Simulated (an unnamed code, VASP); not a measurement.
# Two plane-wave programs on KRb2

```xyz
3
Lattice="4.8039 0.0000 0.0000 -2.4020 4.1603 0.0000 0.0000 0.0000 16.8434" Properties=species:S:1:pos:R:3 pbc="T T T"
K     0.0000    0.0000    0.0000
Rb    0.0000    2.7735    3.9290
Rb    0.0000    2.7735   12.9144
```

Change from the starting cell: species swapped into the WSe2 type (P-6m2, No. 187).

Alike in both runs: functional PBE; k mesh 6 × 6 × 1; occupations gaussian, width 0.1 eV; no spin polarisation.

The unnamed code relaxed the structure, and its values are those at the end. VASP's run is a single point on that final structure, the one shown.

|  | VASP | unnamed code |
| --- | --- | --- |
| version | VASP 6.6.1 | unnamed code |
| potentials or method | VASP PAW PBE potentials, release 64 (K_sv, Rb_sv) | scalar-relativistic, plane waves, PAW |
| plane-wave cutoff (eV) | 520 | 420 |
| valence electrons in the cell | 27 | 27 |

```tsv
	VASP	unnamed code	unnamed code less VASP
gap on the k mesh at the Fermi level (eV)	none	none	-
rms of the force components (eV/Å)	0.004	0.004	+0.0003
```

A gap of «none» marks a metal or a gap that the smearing closes. With one functional, cell and mesh, what is left measures potentials, basis and numerics.

Run times:

|  | unnamed code | VASP |
| --- | --- | --- |
| wall time | 72 s | not given |
| run on | 1 thread | 1 core |
| processor | Intel Xeon Platinum 8175M (Skylake/Cascade Lake) | Intel Xeon 6975P-C (Granite Rapids) |
| launch command | `dft run input.yaml --threads 1 --pin off --max-ram 2560MiB --backend cpu --events-out ev --progress --plain --runs-dir out` | `mpirun -np 1 vasp_std > vasp.out` |

Each run was timed once on a host shared with other jobs, which can slow it. The unnamed code's time covers its whole relaxation, of 17 steps. The unnamed code was a development build. These times show the scale of the cost.
